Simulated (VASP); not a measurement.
# CmP (P6_3mc) in VASP: single point with PBE

Aim: the single point of CmP with PBE.

Program: VASP 6.6.1. These are calculated values, not measurements. Logs are shortened: lines on timing, memory, paths and dates and some standing lists are left out, and cuts for length are marked.

### Step 1. The cell of the first run

It takes space group P6_3mc (No. 186, hexagonal). Conventional cell: a = 4.627 Å, b = 4.627 Å, c = 7.578 Å, α = 90.00°, β = 90.00°, γ = 120.00°. Within 3.7 Å of Cm (site symmetry 3m) lie 4 P at 2.83 to 2.84 Å. Within 3.7 Å of P (site symmetry 3m) lie 4 Cm at 2.83 to 2.84 Å.

### Step 2. Single point, PBE, collinear spin

Input file INCAR:

```
SYSTEM = CmP
ALGO = Normal
EDIFF = 1E-7
ENCUT = 520
GGA = PE
ISIF = 2
ISMEAR = 0
ISPIN = 2
LASPH = .True.
LCHARG = .False.
LMAXMIX = 6
LORBIT = 11
LREAL = .False.
LWAVE = .False.
MAGMOM = 7 7 0 0
NBANDS = 35
NELM = 150
PREC = Accurate
SIGMA = 0.05
```

Input file KPOINTS:

```
k-points
0
Gamma
  6 6 4
  0 0 0
```

Input file POSCAR:

```
CmP
1.0
    4.6271520431      0.0000000000      0.0000000000
   -2.3135760215      4.0072312165      0.0000000000
    0.0000000000      0.0000000000      7.5782067115
Cm P
2 2
Direct
    0.6666666667      0.3333333333      0.0000000000
    0.3333333333      0.6666666667      0.5000000000
    0.6666666667      0.3333333333      0.6252000000
    0.3333333333      0.6666666667      0.1252000000
```

Potentials or basis: VASP PAW PBE potentials, release 64 (Cm, P).

Started as:

```
> cat potpaw_PBE.64/Cm/POTCAR potpaw_PBE.64/P/POTCAR > POTCAR
> mpirun -np 1 vasp_std > vasp.out
```

OUTCAR:

```text
SYSTEM = CmP
   EDIFF = 1E-7
   ENCUT = 520
   GGA = PE
   ISIF = 2
   ISMEAR = 0
   ISPIN = 2
   LASPH = .True.
   LORBIT = 11
   LREAL = .False.
   NELM = 150
   PREC = Accurate

 ion  position               nearest neighbor table
   1  0.667  0.333  0.000-   4 2.83   4 2.83   4 2.83   3 2.84
   2  0.333  0.667  0.500-   3 2.83   3 2.83   3 2.83   4 2.84
   3  0.667  0.333  0.625-   2 2.83   2 2.83   2 2.83   1 2.84
   4  0.333  0.667  0.125-   1 2.83   1 2.83   1 2.83   2 2.84

  LATTYP: Found a hexagonal cell.
 ALAT       =     4.6271520431
 C/A-ratio  =     1.6377691161

  Lattice vectors:

 A1 = (   4.6271520431,   0.0000000000,   0.0000000000)
 A2 = (  -2.3135760215,   4.0072312165,   0.0000000000)
 A3 = (   0.0000000000,   0.0000000000,   7.5782067115)

Analysis of symmetry for initial positions (statically):
=====================================================================
 Subroutine PRICEL returns:
 Original cell was already a primitive cell.

 Routine SETGRP: Setting up the symmetry group for a
 hexagonal supercell.

 Subroutine GETGRP returns: Found 12 space group operations
 (whereof  6 operations were pure point group operations)
 out of a pool of 24 trial point group operations.

The static configuration has the point symmetry C_3v.
 The point group associated with its full space group is C_6v.

Analysis of symmetry for dynamics (positions and initial velocities):
=====================================================================
 Subroutine PRICEL returns:
 Original cell was already a primitive cell.

 Routine SETGRP: Setting up the symmetry group for a
 hexagonal supercell.

 Subroutine GETGRP returns: Found 12 space group operations
 (whereof  6 operations were pure point group operations)
 out of a pool of 24 trial point group operations.

The dynamic configuration has the point symmetry C_3v.
 The point group associated with its full space group is C_6v.

Analysis of structural, dynamic, and magnetic symmetry:
=====================================================================
 Subroutine PRICEL returns:
 Original cell was already a primitive cell.

 Routine SETGRP: Setting up the symmetry group for a
 hexagonal supercell.

 Subroutine GETGRP returns: Found 12 space group operations
 (whereof  6 operations were pure point group operations)
 out of a pool of 24 trial point group operations.

The overall configuration has the point symmetry C_3v.
 The point group associated with its full space group is C_6v.

 Subroutine INISYM returns: Found 12 space group operations
 (whereof  6 operations are pure point group operations),
 and found     1 'primitive' translations

----------------------------------------------------------------------------------------

                                     Primitive cell

  volume of cell :     140.5156

  direct lattice vectors                    reciprocal lattice vectors
     4.627152043  0.000000000  0.000000000     0.216115656  0.124774432  0.000000000
    -2.313576021  4.007231217  0.000000000     0.000000000  0.249548865  0.000000000
     0.000000000  0.000000000  7.578206712     0.000000000  0.000000000  0.131957340

  length of vectors
     4.627152043  4.627152043  7.578206712     0.249548865  0.249548865  0.131957340

  position of ions in fractional coordinates (direct lattice)
     0.666666667  0.333333333  0.000000000
     0.333333333  0.666666667  0.500000000
     0.666666667  0.333333333  0.625200000
     0.333333333  0.666666667  0.125200000

  ion indices of the primitive-cell ions
   primitive index   ion index
                 1           1
                 2           2
                 3           3
                 4           4

----------------------------------------------------------------------------------------

 KPOINTS: k-points

Automatic generation of k-mesh.
 Grid dimensions read from file:
 generate k-points for:    6    6    4

 Generating k-lattice:

  Cartesian coordinates                     Fractional coordinates (reciprocal lattice)
     0.036019276  0.020795739  0.000000000     0.166666667 -0.000000000  0.000000000
     0.000000000  0.041591477  0.000000000     0.000000000  0.166666667  0.000000000
     0.000000000  0.000000000  0.032989335     0.000000000  0.000000000  0.250000000

  Length of vectors
     0.041591477  0.041591477  0.032989335

  Shift w.r.t. Gamma in fractional coordinates (k-lattice)
     0.000000000  0.000000000  0.000000000

 Subroutine IBZKPT returns following result:
 ===========================================

 Found     21 irreducible k-points:

 Following reciprocal coordinates:
            Coordinates               Weight
  0.000000  0.000000  0.000000      1.000000
  0.166667  0.000000  0.000000      6.000000
  0.333333 -0.000000  0.000000      6.000000
  0.500000 -0.000000  0.000000      3.000000
  0.166667  0.166667  0.000000      6.000000
  0.333333  0.166667  0.000000     12.000000
[... 13 lines left out ...]
  0.333333  0.166667  0.500000     12.000000
  0.333333  0.333333  0.500000      2.000000
   k-points           NKPTS =     21   k-points in BZ     NKDIM =     21   number of bands    NBANDS=     35
   number of dos      NEDOS =    301   number of ions     NIONS =      4
   total plane-waves  NPLWV =  72576
   dimension x,y,z NGX =    36 NGY =   36 NGZ =   56
   dimension x,y,z NGXF=    72 NGYF=   72 NGZF=  112
   ions per type =               2   2
   NGX,Y,Z   is equivalent  to a cutoff of  12.93, 12.93, 12.28 a.u.
   NGXF,Y,Z  is equivalent  to a cutoff of  25.87, 25.87, 24.57 a.u.
 SYSTEM =  CmP
   PREC   = accura    normal or accurate (medium, high low for compatibility)
   ISTART =      0    job   : 0-new  1-cont  2-samecut
   ICHARG =      2    charge: 1-file 2-atom 10-const
   ISPIN  =      2    spin polarized calculation?
   LNONCOLLINEAR =      F non collinear calculations
   LSORBIT =      F    spin-orbit coupling
   LASPH  =      T    aspherical Exc in radial PAW
   ENCUT  =  520.0 eV  38.22 Ry    6.18 a.u.   8.60  8.60 14.09*2*pi/ulx,y,z
   NELM   =    150;   NELMIN=  2; NELMDL= -5     # of ELM steps
   EDIFF  = 0.1E-06   stopping-criterion for ELM
   LREAL  =      F    real-space projection
   EDIFFG = 0.1E-05   stopping-criterion for IOM
   NSW    =      0    number of steps for IOM
   IBRION =     -1    ionic relax: 0-MD 1-quasi-New 2-CG
   NFREE  =      0    steps in history (QN), initial steepest desc. (CG)
   ISIF   =      2    stress and relaxation
   ISYM   =      2    0-nonsym 1-usesym 2-fastsym
   POTIM  = 0.5000    time-step for ionic-motion
   TEBEG  =    0.0;   TEEND  =   0.0 temperature during run
   PSTRESS=    0.0 pullay stress
   NELECT =      46.0000    total number of electrons
   NUPDOWN=      -1.0000    fix difference up-down
   EMIN   =  10.00;   EMAX   =-10.00  energy-range for DOS
[... 5 lines left out ...]
     AMIX     =   0.40;   BMIX     =  1.00
     AMIX_MAG =   1.60;   BMIX_MAG =  1.00
  volume/ion in A,a.u.               =      35.13       237.06
  Fermi-wavevector in a.u.,A,eV,Ry     =   1.128286  2.132152 17.320618  1.273030
  Thomas-Fermi vector in A             =   2.264976
   LORBIT       =     11    0 simple, 1 ext, 2 COOP (PROOUT), +10 PAW based schemes
   GGA     = PE    functional components
   LHFCALC =     F    Hartree Fock is set to
   AEXX    =    0.0000 exact exchange contribution
   IVDW    =     0    specifies the selected vdW correction
   LEPSILON=     F    determine dielectric tensor
   LRPA    =     F    only Hartree local field effects (RPA)
 spin polarized calculation
 Gauss-broadening in eV      SIGMA  =   0.05
  energy-cutoff  :      520.00
  volume of cell :      140.52
 maximum number of plane-waves:      3809
 NGX is ok and might be reduce to    36
   NGX = 17   NGY = 17   NGZ = 29

 number of electron      45.9999996 magnetization       8.3618628

 number of electron      45.9999997 magnetization      13.9999844

 Free energy of the ion-electron system (eV)
  ---------------------------------------------------
  ext. energy  EPLUGINS =         0.00000000
  ---------------------------------------------------
  free energy    TOTEN  =       -49.84954981 eV

  energy without entropy =      -49.84954981  energy(sigma->0) =      -49.84954981

 E-fermi :   4.0964     XC(G=0):  -8.6114

 val. band max:        3.8274111120   @ k =   0.5000  -0.0000   0.0000
 cond. band min:       5.0152879623   @ k =   0.0000   0.0000   0.0000
 fundamental gap:      1.1878768503
 Fermi energy:         4.0964193154

 spin component 1

 k-point     1 :       0.0000    0.0000    0.0000
  band No.  band energies     occupation
      1     -47.5463      1.00000
      2     -47.5453      1.00000
      3     -17.4090      1.00000
      4     -17.3165      1.00000
      5     -17.3165      1.00000
      6     -17.3035      1.00000
[... 27 lines left out ...]
     34       6.7872      0.00000
     35       7.4994      0.00000
[... 728 lines left out ...]
      4     -17.3990      1.00000
      5     -17.3546      1.00000
      6     -17.3546      1.00000
[... 27 lines left out ...]
     34       6.8303      0.00000
     35       7.8163      0.00000
 Fermi energy:         4.0964193154

 spin component 2

 k-point     1 :       0.0000    0.0000    0.0000
  band No.  band energies     occupation
      1     -43.8010      1.00000
      2     -43.7996      1.00000
      3     -14.7495      1.00000
      4     -14.6048      1.00000
      5     -14.6048      1.00000
      6     -14.5829      1.00000
[... 27 lines left out ...]
     34       7.7420      0.00000
     35       8.6531      0.00000
[... 729 lines left out ...]
      5     -14.6602      1.00000
      6     -14.6602      1.00000
[... 27 lines left out ...]
     34       7.7978      0.00000
     35       8.7872      0.00000

------------------------ aborting loop because EDIFF is reached ----------------------------------------

  FORCE on cell =-STRESS in cart. coord.  units (eV):
  Direction    XX          YY          ZZ          XY          YZ          ZX
  --------------------------------------------------------------------------------------
  -------------------------------------------------------------------------------------
  Total       -2.9609588     -2.9609588     -4.1634428     -0.0000000      0.0000000      0.0000000
  in kB      -33.7612350    -33.7612350    -47.4721128     -0.0000000      0.0000000      0.0000000
  external PRESSURE =     -38.3315276 kB  Pullay stress =       0.0000000 kB

 VOLUME and BASIS-vectors are now :
 -----------------------------------------------------------------------------
  energy-cutoff  :      520.00
  volume of cell :      140.52
      direct lattice vectors                 reciprocal lattice vectors
     4.627152043  0.000000000  0.000000000     0.216115656  0.124774432  0.000000000
    -2.313576021  4.007231217  0.000000000     0.000000000  0.249548865  0.000000000
     0.000000000  0.000000000  7.578206712     0.000000000  0.000000000  0.131957340

 POSITION                                       TOTAL-FORCE (eV/Angst)
 -----------------------------------------------------------------------------------
      2.31358      1.33574      0.00000        -0.000000      0.000000      0.147538
     -0.00000      2.67149      3.78910         0.000000     -0.000000      0.147538
      2.31358      1.33574      4.73789        -0.000000     -0.000000     -0.147538
     -0.00000      2.67149      0.94879        -0.000000      0.000000     -0.147538
 -----------------------------------------------------------------------------------
    total drift:                                0.000000     -0.000000      0.000052

  FREE ENERGIE OF THE ION-ELECTRON SYSTEM (eV)
  ---------------------------------------------------
  free  energy   TOTEN  =       -49.8495498055 eV

  energy  without entropy=      -49.8495498055  energy(sigma->0) =      -49.84954981

 total charge

# of ion       s       p       d       f       tot
--------------------------------------------------
    1        2.178   6.235   0.646   7.002  16.061
    2        2.178   6.235   0.646   7.002  16.061
    3        1.030   1.518   0.000   0.000   2.548
    4        1.030   1.518   0.000   0.000   2.548
--------------------------------------------------
tot          6.415  15.506   1.292  14.004  37.219

 magnetization (x)

# of ion       s       p       d       f       tot
--------------------------------------------------
    1        0.034  -0.117   0.132   6.716   6.765
    2        0.034  -0.117   0.132   6.716   6.765
    3       -0.010  -0.052   0.000   0.000  -0.062
    4       -0.010  -0.052   0.000   0.000  -0.062
--------------------------------------------------
tot          0.049  -0.339   0.265  13.431  13.406
```

Wall time 6.3 min (1 thread of Intel Xeon 6975P-C (Granite Rapids), shared host); peak memory 0.4 GiB.

What came out:

```
Free energy                                           : -49.8495 eV
Pressure                                              : -3.8 GPa
Largest force                                         : 0.148 eV/Å
Band gap on the k mesh                                : 1.19 eV (least direct gap 1.56 eV)
Net moment                                            : 14.00 μB per cell
Site moments                                          : Cm +6.76; P -0.06 μB
Valence electrons inside the program's atomic spheres : Cm 16.06; P 2.55
```

Forces on the atoms (eV/Å):
```
Cm   0.000  0.000  0.148
Cm   0.000  0.000  0.148
P    0.000  0.000 -0.148
P    0.000  0.000 -0.148
```

Caveat: the magnetic or orbital state may not be the lowest; the cell stands under tension; spin-orbit coupling is left out, which moves the levels of the heavy elements. A k mesh can miss the band edges.
